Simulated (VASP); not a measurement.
Runs of VASP 6.6.1 on BaTe. The structure is that of space group P4/mmm (No. 123), or close to it. The cells are those of the table. 

```tsv
cell	gap on the mesh (eV)	pressure (GPa)
a = 3.921, b = 3.921, c = 4.262 Å, 2 atoms	none	(a)
a = 3.921, b = 3.921, c = 4.603 Å, 2 atoms	none	1.1
a = 4.262, b = 4.262, c = 3.921 Å, 2 atoms	none	1.1
a = 3.921, b = 3.921, c = 4.433 Å, 2 atoms	none	2.9
```

Alike in all rows: task single point; level PBEsol; potentials or basis VASP PAW PBE potentials, release 64 (Ba_sv, Te); no spin polarisation; k mesh 6 × 6 × 6; cutoff (eV) 520; smearing gaussian 0.05 eV.

Problem. Estimate the missing entries.

Solution. (a) 5.0.

Caveats: semilocal functionals underestimate gaps, and a narrow one can read as zero; the PAW data sets were made with another functional, which shifts forces and pressure a little; spin-orbit coupling is left out, which moves the levels of the heavy elements; the stress differs along the axes, from 1 to 7 GPa (at least some runs); the stress differs along the axes, from -7 to 5 GPa (at least some runs); the stress differs along the axes, from -1 to 5 GPa (at least some runs); the stress differs along the axes, from -3 to 6 GPa (at least some runs).

A k mesh can miss the band edges, and the runs leave out spin-orbit coupling on Ba, Te.

A gap of «none» marks levels without a gap at the run's occupations.

Timing: 4 timed runs behind this (PBEsol single point; inputs of 2 atoms) took 16 to 31 s of wall time each, on one MPI rank of Intel Xeon Platinum 8488C (Sapphire Rapids). Launch command: `mpirun -np 1 vasp_std > vasp.out`. The hosts were shared with other jobs.
